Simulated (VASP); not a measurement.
Crystal: InSb2.

```
In Sb
1.0
     5.75065    0.00000    0.00000
    -2.87532    4.98021    0.00000
     0.00000    0.00000    3.03711
In Sb
1 2
Direct
  0.00000 0.00000 0.50000
  0.33333 0.66667 0.50000
  0.66667 0.33333 0.50000
```

The cell was generated, and may not be a known phase.

- Program: VASP 6.6.1
- Task: relaxation of cell and atoms
- Functional: PBE
- Potentials or basis: VASP PAW PBE potentials, release 64 (In_d, Sb)
- Cutoff: 600 eV
- k mesh: 12 × 12 × 16
- Occupations: gaussian, width 0.1 eV
- Spin: no spin polarisation

At the start: pressure -0.3 GPa; volume 28.99 Å³/atom.

Q: Where does the relaxation end?

A: Over 5 steps the energy falls by 2.1 meV/atom and the volume is 28.76 Å³/atom (-0.8 %); space group P6/mmm (No. 191, to 0.1 Å) before and after.

The path:
| step | energy change (eV) | largest force (eV/Å) | pressure (GPa) | volume (Å³) |
| --- | --- | --- | --- | --- |
| 1 | 0.0000 | 0.0000 | -0.28 | 86.98 |
| 2 | -0.0061 | 0.0000 | -0.01 | 86.33 |
| 3 | -0.0062 | 0.0000 | -0.05 | 86.42 |
| 4 | -0.0062 | 0.0000 | -0.04 | 86.40 |
| 5 | -0.0062 | 0.0000 | 0.02 | 86.29 |

Final structure:
```
In Sb
1.0
     5.70563    0.00000    0.00000
    -2.85281    4.94122    0.00000
     0.00000    0.00000    3.06081
In Sb
1 2
Cartesian
  0.0000 0.0000 1.5304
  0.0000 3.2941 1.5304
  2.8528 1.6471 1.5304
```

Caveat: the highest band is partly filled, so the run has too few bands.

Run time: the PBE cell relaxation behind this (3 atoms in its input) needed 15 min of wall time on one MPI rank of Intel Xeon 8259CL. The command was `mpirun -np 1 vasp_std > vasp.out`. The host was shared, so the time is rough.
